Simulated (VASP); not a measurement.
# B2Pd (P4/mmm) in VASP: further runs, part 2 of 2

VASP 6.6.1. Earlier steps stand in the parts before.

## 4. Single point, PBE

This run uses another cell than the first one, of 12.37 Å³/atom.

Contents of INCAR:

```
PREC     = Accurate       # precision mode
ENCUT    = 500            # plane-wave cutoff, eV
EDIFF    = 1E-6           # SCF threshold, eV
ISMEAR   = 0              # smearing method
SIGMA    = 0.1            # smearing width, eV
LREAL    = F              # projectors in reciprocal space
LASPH    = T              # aspherical terms in the spheres
NELM     = 120            # most SCF steps
ALGO     = Normal         # electronic algorithm
ISIF     = 2              # what is computed and relaxed
LWAVE    = F              # write WAVECAR
LCHARG   = F              # write CHGCAR
GGA      = PE             # functional
NBANDS   = 15             # bands
GGA_COMPAT= F
```

Contents of KPOINTS:

```
regular mesh
0
Gamma
  6 6 4
```

Contents of POSCAR:

```
B2Pd
1.0
    2.5483663264      0.0000000000      0.0000000000
    0.0000000000      2.5483663264      0.0000000000
    0.0000000000      0.0000000000      5.7155402944
B Pd
2 1
Direct
    0.5000000000      0.5000000000      0.3584468549
    0.5000000000      0.5000000000      0.6415531451
    0.5000000000      0.5000000000      0.0000000000
```

Potentials or basis: VASP PAW PBE potentials, release 64 (B, Pd).

Started as:

```sh
> cat potpaw_PBE.64/B/POTCAR potpaw_PBE.64/Pd/POTCAR > POTCAR
> mpirun -np 1 vasp_std > vasp.out
```

OUTCAR:

```text
PREC = Accurate
   ENCUT = 500
   EDIFF = 1E-6
   ISMEAR = 0
   LREAL = F
   LASPH = T
   NELM = 120
   ISIF = 2
   GGA = PE

 ion  position               nearest neighbor table
   1  0.500  0.500  0.358-   2 1.62   3 2.05
   2  0.500  0.500  0.642-   1 1.62   3 2.05
   3  0.500  0.500  0.000-   1 2.05   2 2.05

  LATTYP: Found a simple tetragonal cell.
 ALAT       =     2.5483663264
 C/A-ratio  =     2.2428252309

  Lattice vectors:

 A1 = (   2.5483663264,   0.0000000000,   0.0000000000)
 A2 = (   0.0000000000,   2.5483663264,   0.0000000000)
 A3 = (   0.0000000000,   0.0000000000,   5.7155402944)

Analysis of symmetry for initial positions (statically):
=====================================================================
 Subroutine PRICEL returns:
 Original cell was already a primitive cell.

 Routine SETGRP: Setting up the symmetry group for a
 simple tetragonal supercell.

 Subroutine GETGRP returns: Found 16 space group operations
 (whereof 16 operations were pure point group operations)
 out of a pool of 16 trial point group operations.

The static configuration has the point symmetry D_4h.

Analysis of symmetry for dynamics (positions and initial velocities):
=====================================================================
 Subroutine PRICEL returns:
 Original cell was already a primitive cell.

 Routine SETGRP: Setting up the symmetry group for a
 simple tetragonal supercell.

 Subroutine GETGRP returns: Found 16 space group operations
 (whereof 16 operations were pure point group operations)
 out of a pool of 16 trial point group operations.

The dynamic configuration has the point symmetry D_4h.

 Subroutine INISYM returns: Found 16 space group operations
 (whereof 16 operations are pure point group operations),
 and found     1 'primitive' translations

----------------------------------------------------------------------------------------

                                     Primitive cell

  volume of cell :      37.1177

  direct lattice vectors                    reciprocal lattice vectors
     2.548366326  0.000000000  0.000000000     0.392408262  0.000000000  0.000000000
     0.000000000  2.548366326  0.000000000     0.000000000  0.392408262  0.000000000
     0.000000000  0.000000000  5.715540294     0.000000000  0.000000000  0.174961587

  length of vectors
     2.548366326  2.548366326  5.715540294     0.392408262  0.392408262  0.174961587

  position of ions in fractional coordinates (direct lattice)
     0.500000000  0.500000000  0.358446855
     0.500000000  0.500000000  0.641553145
     0.500000000  0.500000000  0.000000000

  ion indices of the primitive-cell ions
   primitive index   ion index
                 1           1
                 2           2
                 3           3

----------------------------------------------------------------------------------------

 KPOINTS: regular mesh

Automatic generation of k-mesh.
 Grid dimensions read from file:
 generate k-points for:    6    6    4

 Generating k-lattice:

  Cartesian coordinates                     Fractional coordinates (reciprocal lattice)
     0.065401377  0.000000000  0.000000000     0.166666667  0.000000000  0.000000000
     0.000000000  0.065401377  0.000000000     0.000000000  0.166666667  0.000000000
     0.000000000  0.000000000  0.043740397     0.000000000  0.000000000  0.250000000

  Length of vectors
     0.065401377  0.065401377  0.043740397

  Shift w.r.t. Gamma in fractional coordinates (k-lattice)
     0.000000000  0.000000000  0.000000000

 Subroutine IBZKPT returns following result:
 ===========================================

 Found     30 irreducible k-points:

 Following reciprocal coordinates:
            Coordinates               Weight
  0.000000  0.000000  0.000000      1.000000
  0.166667  0.000000  0.000000      4.000000
  0.333333  0.000000  0.000000      4.000000
  0.500000  0.000000  0.000000      2.000000
  0.166667  0.166667  0.000000      4.000000
  0.333333  0.166667  0.000000      8.000000
[... 16 lines left out ...]
  0.333333  0.000000  0.500000      4.000000
  0.500000  0.000000  0.500000      2.000000
 [... further k-points ...]
   k-points           NKPTS =     30   k-points in BZ     NKDIM =     30   number of bands    NBANDS=     15
   number of dos      NEDOS =    301   number of ions     NIONS =      3
   total plane-waves  NPLWV =  16800
   dimension x,y,z NGX =    20 NGY =   20 NGZ =   42
   dimension x,y,z NGXF=    40 NGYF=   40 NGZF=   84
   ions per type =               2   1
   NGX,Y,Z   is equivalent  to a cutoff of  13.05, 13.05, 12.22 a.u.
   NGXF,Y,Z  is equivalent  to a cutoff of  26.09, 26.09, 24.43 a.u.
 SYSTEM =  unknown system
   PREC   = accura    normal or accurate (medium, high low for compatibility)
   ISTART =      0    job   : 0-new  1-cont  2-samecut
   ICHARG =      2    charge: 1-file 2-atom 10-const
   ISPIN  =      1    spin polarized calculation?
   LNONCOLLINEAR =      F non collinear calculations
   LSORBIT =      F    spin-orbit coupling
   LASPH  =      T    aspherical Exc in radial PAW
   ENCUT  =  500.0 eV  36.75 Ry    6.06 a.u.   4.65  4.65 10.42*2*pi/ulx,y,z
   NELM   =    120;   NELMIN=  2; NELMDL= -5     # of ELM steps
   EDIFF  = 0.1E-05   stopping-criterion for ELM
   LREAL  =      F    real-space projection
   EDIFFG = 0.1E-04   stopping-criterion for IOM
   NSW    =      0    number of steps for IOM
   IBRION =     -1    ionic relax: 0-MD 1-quasi-New 2-CG
   NFREE  =      0    steps in history (QN), initial steepest desc. (CG)
   ISIF   =      2    stress and relaxation
   ISYM   =      2    0-nonsym 1-usesym 2-fastsym
   POTIM  = 0.5000    time-step for ionic-motion
   TEBEG  =    0.0;   TEEND  =   0.0 temperature during run
   PSTRESS=    0.0 pullay stress
   NELECT =      16.0000    total number of electrons
   NUPDOWN=      -1.0000    fix difference up-down
   EMIN   =  10.00;   EMAX   =-10.00  energy-range for DOS
   EFERMI =   0.00;   METHOD = LEGACY
   ISMEAR =     0;   SIGMA  =   0.10  broadening in eV -4-tet -1-fermi 0-gaus
   EFERMI_NEDOS =   21; number of points for ismear=-14 and -15
   IALGO  =     38    algorithm
   IMIX   =      4    mixing-type and parameters
     AMIX     =   0.40;   BMIX     =  1.00
     AMIX_MAG =   1.60;   BMIX_MAG =  1.00
  volume/ion in A,a.u.               =      12.37        83.49
  Fermi-wavevector in a.u.,A,eV,Ry     =   1.236672  2.336971 20.808170  1.529357
  Thomas-Fermi vector in A             =   2.371271
   LORBIT       =      0    0 simple, 1 ext, 2 COOP (PROOUT), +10 PAW based schemes
   GGA     = PE    functional components
   LHFCALC =     F    Hartree Fock is set to
   AEXX    =    0.0000 exact exchange contribution
   IVDW    =     0    specifies the selected vdW correction
   LEPSILON=     F    determine dielectric tensor
   LRPA    =     F    only Hartree local field effects (RPA)
 non-spin polarized calculation
 Gauss-broadening in eV      SIGMA  =   0.10
  energy-cutoff  :      500.00
  volume of cell :       37.12
 maximum number of plane-waves:       964
 NGX is ok and might be reduce to    20

 number of electron      15.9999999 magnetization

 Free energy of the ion-electron system (eV)
  ---------------------------------------------------
  ext. energy  EPLUGINS =         0.00000000
  ---------------------------------------------------
  free energy    TOTEN  =       -15.18386969 eV

  energy without entropy =      -15.17701166  energy(sigma->0) =      -15.18044067

 E-fermi :   5.4443     XC(G=0): -11.2771

 val. band max:        5.4219236104   @ k =   0.3333   0.3333   0.2500
 cond. band min:       5.5680553561   @ k =   0.5000   0.3333   0.0000
 fundamental gap:      0.1461317457
 Fermi energy:         5.4442706645

 k-point     1 :       0.0000    0.0000    0.0000
  band No.  band energies     occupation
      1      -5.5209      2.00000
      2      -0.5130      2.00000
      3      -0.0171      2.00000
      4       0.1786      2.00000
      5       0.4769      2.00000
      6       3.8871      2.00000
      7       3.8871      2.00000
      8       5.2785      1.98095
      9      10.3525      0.00000
     10      10.3525      0.00000
     11      13.2794      0.00000
     12      14.6285      0.00000
     13      15.0261      0.00000
     14      15.0261      0.00000
[... 401 lines left out ...]
      2      -0.3754      2.00000
      3      -0.3085      2.00000
      4       1.0988      2.00000
      5       3.3291      2.00000
      6       3.6447      2.00000
      7       4.1418      2.00000
      8       4.3134      2.00000
      9       5.2781      1.98125
     10       7.6976      0.00000
     11      10.9651      0.00000
     12      12.0485      0.00000
     13      15.3549      0.00000
     14      15.4754      0.00000
     15      18.0743      0.00000

 [... further k-points ...]
[... 5 lines left out ...]
  --------------------------------------------------------------------------------------
  -------------------------------------------------------------------------------------
  Total       -0.0810358     -0.0810358      0.0558019      0.0000000      0.0000000     -0.0000000
  in kB       -3.4978942     -3.4978942      2.4086761      0.0000000      0.0000000     -0.0000000
  external PRESSURE =      -1.5290375 kB  Pullay stress =       0.0000000 kB

 VOLUME and BASIS-vectors are now :
 -----------------------------------------------------------------------------
  energy-cutoff  :      500.00
  volume of cell :       37.12
      direct lattice vectors                 reciprocal lattice vectors
     2.548366326  0.000000000  0.000000000     0.392408262  0.000000000  0.000000000
     0.000000000  2.548366326  0.000000000     0.000000000  0.392408262  0.000000000
     0.000000000  0.000000000  5.715540294     0.000000000  0.000000000  0.174961587

 POSITION                                       TOTAL-FORCE (eV/Angst)
 -----------------------------------------------------------------------------------
      1.27418      1.27418      2.04872         0.000000      0.000000      0.007238
      1.27418      1.27418      3.66682        -0.000000     -0.000000     -0.007238
      1.27418      1.27418      0.00000         0.000000      0.000000      0.000000
 -----------------------------------------------------------------------------------
    total drift:                               -0.000000      0.000000     -0.000000

  FREE ENERGIE OF THE ION-ELECTRON SYSTEM (eV)
  ---------------------------------------------------
  free  energy   TOTEN  =       -15.1838696852 eV

  energy  without entropy=      -15.1770116639  energy(sigma->0) =      -15.18044067
```

Run time: 9.2 s. Hardware: 1 thread of Intel Xeon 8481C, shared host; peak memory 0.15 GiB.

Results:

| Property | Result |
| --- | --- |
| Free energy | -15.1839 eV |
| Pressure | -0.2 GPa |
| Largest force | 0.007 eV/Å |
| Band gap on the k mesh | zero (bands 8 and 9 overlap by 1.55 eV) |

Forces in eV/Å, atoms in the order of the input:
```
B    0.000  0.000  0.007
B    0.000  0.000 -0.007
Pd   0.000  0.000  0.000
```

Stress tensor (GPa, compression positive):
```
-0.35  0.00  0.00
 0.00 -0.35  0.00
 0.00  0.00  0.24
```

Caveat: the k points lie up to 0.41 Å⁻¹ apart, too coarse for converged energies and pressures of a metal.

## 5. The runs side by side

```csv
task,cell,gap on the mesh (eV),pressure (GPa),largest force (eV/Å)
relaxation of cell and atoms,"relaxed from a = 2.538, b = 2.538, c = 5.920 Å, 3 atoms, atomic positions A",none,0.1,0.01
single point,"a = 2.538, b = 2.538, c = 5.920 Å, 3 atoms, atomic positions A",none,78.6,16.98
single point,"a = 2.548, b = 2.548, c = 5.716 Å, 3 atoms, atomic positions B",none,-0.2,0.01
```

Alike in all rows: level PBE; potentials or basis VASP PAW PBE potentials, release 64 (B, Pd); no spin polarisation; k mesh 6 × 6 × 4; cutoff (eV) 500; smearing gaussian 0.1 eV.

Caveats: all runs use coarse meshes; forces of over 1 eV/Å act on the atoms, so gaps and moduli don't describe the material at rest (at least some runs).

Total energies depend on the potentials used, so only differences within one code and one set of settings carry meaning.

The gap in the log of VASP goes by the Fermi energy; the results here count the filled bands.